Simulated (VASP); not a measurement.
Here is a VASP 6.6.1 calculation.

Contents of INCAR:

```
ALGO = Normal
EDIFF = 1E-8
ENCUT = 400
GGA = PS
GGA_COMPAT = False
ISIF = 2
ISMEAR = -1
LASPH = True
LCHARG = False
LEFG = True
LREAL = False
LWAVE = False
NBANDS = 10
NELM = 120
PREC = Accurate
SIGMA = 0.05
```

Contents of KPOINTS:

```
k-points
0
Gamma
  15 15 15
```

File POSCAR:

```
Ir
1.0
    0.0000000000      1.9772910000      1.9197000000
    1.9772910000      0.0000000000      1.9197000000
    1.9772910000      1.9772910000      0.0000000000
Ir
1
Direct
    0.0000000000      0.0000000000      0.0000000000
```

Potentials or basis: VASP PAW PBE potentials, release 64 (Ir).

Command:

```bash
$ cat potpaw_PBE.64/Ir/POTCAR > POTCAR
$ mpirun -np 1 vasp_std > vasp.out
```

Q: Predict the band gap on the k mesh.

A: Zero (an odd number of electrons rules out a gap without spin polarisation).

Q: Predict the pressure.

A: -20.9 GPa.

Stress tensor (GPa, compression positive):
```
-24.06   0.00   0.00
  0.00 -24.06   0.00
  0.00   0.00 -14.60
```

Caveat: the cell differs from its parent crystal (equal xx and yy strain of +3 %); the stress differs along the axes, from -24 to -15 GPa; without QUAD_EFG the Cq values of the log hold for a quadrupole moment of 1 mb, not for the nuclei; the PAW data sets were made with another functional, which shifts forces and pressure a little; spin-orbit coupling is left out, which moves the levels of the heavy elements.

Cost: the VASP run behind this took 24 s on one MPI rank of Intel Xeon (Emerald Rapids). The host was shared with other jobs, which can slow a run.
